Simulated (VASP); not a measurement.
# Zn2SnO3 (P-3m1) in VASP: single point with PBE

Aim: the single point of Zn2SnO3 with PBE.

Program: VASP 6.6.1. These are calculated values, not measurements. Logs are shortened: lines on timing, memory, paths and dates and some standing lists are left out, and cuts for length are marked.

## 1. The cell of the first run

It takes space group P-3m1 (No. 164, trigonal). Conventional cell: a = 3.194 Å, b = 3.194 Å, c = 8.211 Å, α = 90.00°, β = 90.00°, γ = 120.00°. Zn (site symmetry 3m) has 6 O at 2.18 to 2.21 Å within 2.9 Å. Within 3.5 Å of Sn (site symmetry -3m) lie 6 O at 2.53 Å and 6 Sn at 3.19 Å and 6 Zn at 3.43 Å. Within 3.2 Å of O (site symmetry 3m) lie 3 Zn at 2.18 Å and 3 Sn at 2.53 Å and 9 O at 3.01 to 3.19 Å. Within 3.2 Å of O (site symmetry -3m) lie 6 Zn at 2.21 Å and 12 O at 3.01 to 3.19 Å.

## 2. Single point, PBE

INCAR reads:

```
PREC = Accurate ; ENCUT = 600
EDIFF = 1E-6 ; ISMEAR = 0
SIGMA = 0.15 ; LREAL = False
LASPH = True ; NELM = 120
ALGO = Normal ; ISIF = 2
LWAVE = False ; LCHARG = True
GGA = PE ; LELF = True
LVHAR = True ; NBANDS = 37
GGA_COMPAT = False
```

KPOINTS reads:

```
Automatic mesh
0
Gamma
  4 4 2
```

POSCAR reads:

```
Zn2SnO3
1.0
    3.1942713090      0.0000000000      0.0000000000
   -1.5971356545      2.7663201002      0.0000000000
    0.0000000000      0.0000000000      8.2108219484
Zn Sn O
2 1 3
Direct
    0.6666666667      0.3333333333      0.6475064494
    0.3333333333      0.6666666667      0.3524935506
    0.0000000000      0.0000000000      0.0000000000
    0.3333333333      0.6666666667      0.7893964461
    0.6666666667      0.3333333333      0.2106035539
    0.0000000000      0.0000000000      0.5000000000
```

Potentials or basis: VASP PAW PBE potentials, release 64 (Zn, Sn_d, O).

The run is started by

```
$ cat potpaw_PBE.64/Zn/POTCAR potpaw_PBE.64/Sn_d/POTCAR potpaw_PBE.64/O/POTCAR > POTCAR
$ mpirun -np 1 vasp_std > vasp.out
```

OUTCAR:

```text
PREC = Accurate
   ENCUT = 600
   EDIFF = 1E-6
   ISMEAR = 0
   LREAL = False
   LASPH = True
   NELM = 120
   ISIF = 2
   GGA = PE

 ion  position               nearest neighbor table
   1  0.667  0.333  0.648-   4 2.18   4 2.18   4 2.18   6 2.21   6 2.21   6 2.21   2 3.04   2 3.04
                             2 3.04
   2  0.333  0.667  0.352-   5 2.18   5 2.18   5 2.18   6 2.21   6 2.21   6 2.21   1 3.04   1 3.04
                             1 3.04
   3  0.000  0.000  0.000-   4 2.53   5 2.53   5 2.53   4 2.53   5 2.53   4 2.53
   4  0.333  0.667  0.789-   1 2.18   1 2.18   1 2.18   3 2.53   3 2.53   3 2.53
   5  0.667  0.333  0.211-   2 2.18   2 2.18   2 2.18   3 2.53   3 2.53   3 2.53
   6  0.000  0.000  0.500-   1 2.21   2 2.21   1 2.21   2 2.21   1 2.21   2 2.21

  LATTYP: Found a hexagonal cell.
 ALAT       =     3.1942713090
 C/A-ratio  =     2.5704835795

  Lattice vectors:

 A1 = (   3.1942713090,   0.0000000000,   0.0000000000)
 A2 = (  -1.5971356545,   2.7663201002,   0.0000000000)
 A3 = (   0.0000000000,   0.0000000000,   8.2108219484)

Analysis of symmetry for initial positions (statically):
=====================================================================
 Subroutine PRICEL returns:
 Original cell was already a primitive cell.

 Routine SETGRP: Setting up the symmetry group for a
 hexagonal supercell.

 Subroutine GETGRP returns: Found 12 space group operations
 (whereof 12 operations were pure point group operations)
 out of a pool of 24 trial point group operations.

The static configuration has the point symmetry D_3d.

Analysis of symmetry for dynamics (positions and initial velocities):
=====================================================================
 Subroutine PRICEL returns:
 Original cell was already a primitive cell.

 Routine SETGRP: Setting up the symmetry group for a
 hexagonal supercell.

 Subroutine GETGRP returns: Found 12 space group operations
 (whereof 12 operations were pure point group operations)
 out of a pool of 24 trial point group operations.

The dynamic configuration has the point symmetry D_3d.

 Subroutine INISYM returns: Found 12 space group operations
 (whereof 12 operations are pure point group operations),
 and found     1 'primitive' translations

----------------------------------------------------------------------------------------

                                     Primitive cell

[... 82 lines left out ...]
   LREAL  =      F    real-space projection
   EDIFFG = 0.1E-04   stopping-criterion for IOM
   NSW    =      0    number of steps for IOM
   IBRION =     -1    ionic relax: 0-MD 1-quasi-New 2-CG
   NFREE  =      0    steps in history (QN), initial steepest desc. (CG)
   ISIF   =      2    stress and relaxation
   ISYM   =      2    0-nonsym 1-usesym 2-fastsym
   POTIM  = 0.5000    time-step for ionic-motion
   TEBEG  =    0.0;   TEEND  =   0.0 temperature during run
   PSTRESS=    0.0 pullay stress
   NELECT =      56.0000    total number of electrons
   NUPDOWN=      -1.0000    fix difference up-down
   EMIN   =  10.00;   EMAX   =-10.00  energy-range for DOS
   EFERMI =   0.00;   METHOD = LEGACY
   ISMEAR =     0;   SIGMA  =   0.15  broadening in eV -4-tet -1-fermi 0-gaus
   EFERMI_NEDOS =   21; number of points for ismear=-14 and -15
   IALGO  =     38    algorithm
   IMIX   =      4    mixing-type and parameters
     AMIX     =   0.40;   BMIX     =  1.00
     AMIX_MAG =   1.60;   BMIX_MAG =  1.00
  volume/ion in A,a.u.               =      12.09        81.60
  Fermi-wavevector in a.u.,A,eV,Ry     =   1.501702  2.837806 30.682637  2.255110
  Thomas-Fermi vector in A             =   2.613039
   LORBIT       =      0    0 simple, 1 ext, 2 COOP (PROOUT), +10 PAW based schemes
   GGA     = PE    functional components
   LHFCALC =     F    Hartree Fock is set to
   AEXX    =    0.0000 exact exchange contribution
   IVDW    =     0    specifies the selected vdW correction
   LEPSILON=     F    determine dielectric tensor
   LRPA    =     F    only Hartree local field effects (RPA)
 non-spin polarized calculation
 Gauss-broadening in eV      SIGMA  =   0.15
  energy-cutoff  :      600.00
  volume of cell :       72.55
 maximum number of plane-waves:      2441
 NGX is ok and might be reduce to    28

 number of electron      55.9999988 magnetization

 Free energy of the ion-electron system (eV)
  ---------------------------------------------------
  ext. energy  EPLUGINS =         0.00000000
  ---------------------------------------------------
  free energy    TOTEN  =       -27.20122261 eV

  energy without entropy =      -27.20060186  energy(sigma->0) =      -27.20091223

 E-fermi :   5.1867     XC(G=0): -11.6136

 val. band max:        4.8850044045   @ k =   0.2500   0.2500   0.5000
 cond. band min:       5.4385067017   @ k =   0.0000   0.0000   0.5000
 fundamental gap:      0.5535022972
 Fermi energy:         5.1867161739

 k-point     1 :       0.0000    0.0000    0.0000
  band No.  band energies     occupation
      1     -16.4189      2.00000
      2     -16.4189      2.00000
      3     -16.3810      2.00000
      4     -16.2025      2.00000
      5     -16.2025      2.00000
      6     -13.4868      2.00000
[... 309 lines left out ...]
     36      14.8564      0.00000
     37      15.2541      0.00000

------------------------ aborting loop because EDIFF is reached ----------------------------------------

  FORCE on cell =-STRESS in cart. coord.  units (eV):
  Direction    XX          YY          ZZ          XY          YZ          ZX
  --------------------------------------------------------------------------------------
  -------------------------------------------------------------------------------------
  Total       -0.0001089     -0.0001089     -0.0555505      0.0000000      0.0000000      0.0000000
  in kB       -0.0024051     -0.0024051     -1.2266970      0.0000000      0.0000000      0.0000000
  external PRESSURE =      -0.4105024 kB  Pullay stress =       0.0000000 kB

 VOLUME and BASIS-vectors are now :
 -----------------------------------------------------------------------------
  energy-cutoff  :      600.00
  volume of cell :       72.55
      direct lattice vectors                 reciprocal lattice vectors
     3.194271309  0.000000000  0.000000000     0.313060446  0.180745533  0.000000000
    -1.597135654  2.766320100  0.000000000     0.000000000  0.361491065  0.000000000
     0.000000000  0.000000000  8.210821948     0.000000000  0.000000000  0.121790487

 POSITION                                       TOTAL-FORCE (eV/Angst)
 -----------------------------------------------------------------------------------
      1.59714      0.92211      5.31656        -0.000000      0.000000      0.000518
     -0.00000      1.84421      2.89426        -0.000000     -0.000000     -0.000518
      0.00000      0.00000      0.00000         0.000000      0.000000     -0.000000
     -0.00000      1.84421      6.48159        -0.000000     -0.000000      0.027701
      1.59714      0.92211      1.72923         0.000000      0.000000     -0.027701
      0.00000      0.00000      4.10541         0.000000      0.000000     -0.000000
 -----------------------------------------------------------------------------------
    total drift:                               -0.000000      0.000000     -0.000000

  FREE ENERGIE OF THE ION-ELECTRON SYSTEM (eV)
  ---------------------------------------------------
  free  energy   TOTEN  =       -27.2012226094 eV

  energy  without entropy=      -27.2006018597  energy(sigma->0) =      -27.20091223
```

stdout:

```text
POSCAR found type information on POSCAR ZnSnO
 POSCAR found :  3 types and       6 ions
 scaLAPACK will be used
 LDA part: xc-table for (Slater+PW92), standard interpolation
 POSCAR, INCAR and KPOINTS ok, starting setup
 FFT: planning ... GRIDC
 FFT: planning ... GRID_SOFT
 FFT: planning ... GRID
 WAVECAR not read
 entering main loop
```

It took 38 s on 1 thread of Intel Xeon (Emerald Rapids), shared host; peak memory 0.23 GiB.

Results:

| Quantity | Value |
| --- | --- |
| Free energy | -27.2012 eV |
| Pressure | 0.0 GPa |
| Largest force | 0.028 eV/Å |
| Band gap on the k mesh | 0.55 eV (least direct gap 0.97 eV) |

Forces on the atoms (eV/Å):
```
Zn   0.000  0.000  0.001
Zn   0.000  0.000 -0.001
Sn   0.000  0.000  0.000
O    0.000  0.000  0.028
O    0.000  0.000 -0.028
O    0.000  0.000  0.000
```

Stress tensor (GPa, compression positive):
```
 0.00  0.00  0.00
 0.00  0.00  0.00
 0.00  0.00 -0.12
```

Caveat: the k points lie up to 0.57 Å⁻¹ apart; semilocal functionals underestimate gaps, and a narrow one can read as zero; spin-orbit coupling is left out, which moves the levels of the heavy elements.
